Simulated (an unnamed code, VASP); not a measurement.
**Two plane-wave programs on GeSbTe3**

```xyz
5
Lattice="2.1035 1.2144 9.8715 -2.1035 1.2144 9.8715 0.0000 -2.4289 9.8715" Properties=species:S:1:pos:R:3 pbc="T T T"
Ge    0.0000    0.0000   17.7042
Sb    0.0000    0.0000   11.7776
Te    0.0000    0.0000   29.5658
Te    0.0000    0.0000   23.4716
Te    0.0000    0.0000    6.3239
```

Alike in both runs: task single point; functional PBE; k mesh 12 × 12 × 12; occupations gaussian, width 0.05 eV; no spin polarisation.

|  | VASP | unnamed code |
| --- | --- | --- |
| version | VASP 6.6.1 | unnamed code |
| potentials or method | VASP PAW PBE potentials, release 64 (Ge_d, Sb, Te) | scalar-relativistic, plane waves, PAW |
| plane-wave cutoff (eV) | 520 | 420 |
| valence electrons in the cell | 37 | 77 |

|  | VASP | unnamed code | unnamed code less VASP |
| --- | --- | --- | --- |
| pressure (GPa) | 0.1 | 0.2 | +0.01 |
| traceless stress, the component that is largest in VASP (GPa) | 0.57 | 0.56 | -0.006 |
| rms of the force components (eV/Å) | 0.050 | 0.055 | +0.0050 |

Atom by atom the forces differ by 0.006 eV/Å (rms over components). VASP's potentials hold 37 valence electrons a cell and the unnamed code's 77, so a difference there can come from the potentials and not from the codes.

Neither program's run includes spin-orbit coupling.

Run times:

|  | VASP | unnamed code |
| --- | --- | --- |
| wall time | not given | 128 s |
| run on | 1 core | 2 threads |
| processor | Intel Xeon Platinum 8488C (Sapphire Rapids) | Intel Xeon 6975P-C (Granite Rapids) |
| launch command | `mpirun -np 1 vasp_std > vasp.out` | `dft run input.yaml --threads 2 --pin off --max-ram 5120MiB --backend cpu --events-out ev --progress --plain --runs-dir out` |

Each run was timed once on a host shared with other jobs, which can slow it. A time includes anything else that the run computed. The unnamed code was a development build.
